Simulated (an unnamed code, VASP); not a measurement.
## One calculation of GaN, two programs

The input INCAR:

```
SYSTEM = GaN
PREC = Accurate ; ENCUT = 1330
EDIFF = 1E-6 ; ISMEAR = 0
SIGMA = 0.03 ; LREAL = .FALSE.
LASPH = .TRUE. ; NELM = 120
ALGO = Normal ; ISIF = 2
LWAVE = .FALSE. ; LCHARG = .FALSE.
NBANDS = 16 ; GGA_COMPAT = .FALSE.
```

The input KPOINTS:

```
Automatic mesh
0
G
  14 14 14
  0 0 0
```

POSCAR

```
GaN
1.0
    0.0000000000      2.0711779500      2.1032064750
    2.0711779500      0.0000000000      2.1032064750
    2.0711779500      2.0711779500      0.0000000000
Ga N
1 1
Direct
    0.0000000000      0.0000000000      0.0000000000
    0.5000000000      0.5000000000      0.5000000000
```

Input for the unnamed code:

```yaml
crystal:
  lattice:
    - [0.0, 2.07117795, 2.103206475]
    - [2.07117795, 0.0, 2.103206475]
    - [2.07117795, 2.07117795, 0.0]
  atoms:
    - { symbol: Ga, position: [0.0, 0.0, 0.0] }
    - { symbol: "N", position: [0.5, 0.5, 0.5] }
basis:
  ecutwfc: 420
kpoints:
  mp_grid: { grid: [14, 14, 14] }
hamiltonian:
  xc: lda
scf:
  occupations: { method: gaussian, width: 0.03 }
output:
  forces: true
  stress: true
  eigenvalues: true
```

Change from the starting cell: strain -0.030 along x and y, -0.015 along z, atoms carried along.

Alike in both runs: task single point; functional LDA; k mesh 14 × 14 × 14; occupations gaussian, width 0.03 eV; no spin polarisation.

|  | VASP | unnamed code |
| --- | --- | --- |
| version | VASP 6.6.1 | unnamed code |
| potentials or method | VASP PAW LDA potentials, release 64 (Ga_d, N_h) | scalar-relativistic, plane waves, PAW |
| plane-wave cutoff (eV) | 1330 | 420 |
| valence electrons in the cell | 18 | 18 |

|  | VASP | unnamed code | unnamed code less VASP |
| --- | --- | --- | --- |
| gap on the k mesh at the Fermi level (eV) | 0.63 | 0.61 | -0.021 |
| least direct gap on the mesh (eV) | 3.33 | 3.30 | -0.033 |
| pressure (GPa) | 4.7 | 3.3 | -1.42 |
| traceless stress, the component that is largest in VASP (GPa) | -2.36 | -2.26 | +0.107 |

LDA's correlation is that of Perdew and Zunger in VASP and of Perdew and Wang (1992) in the unnamed code.
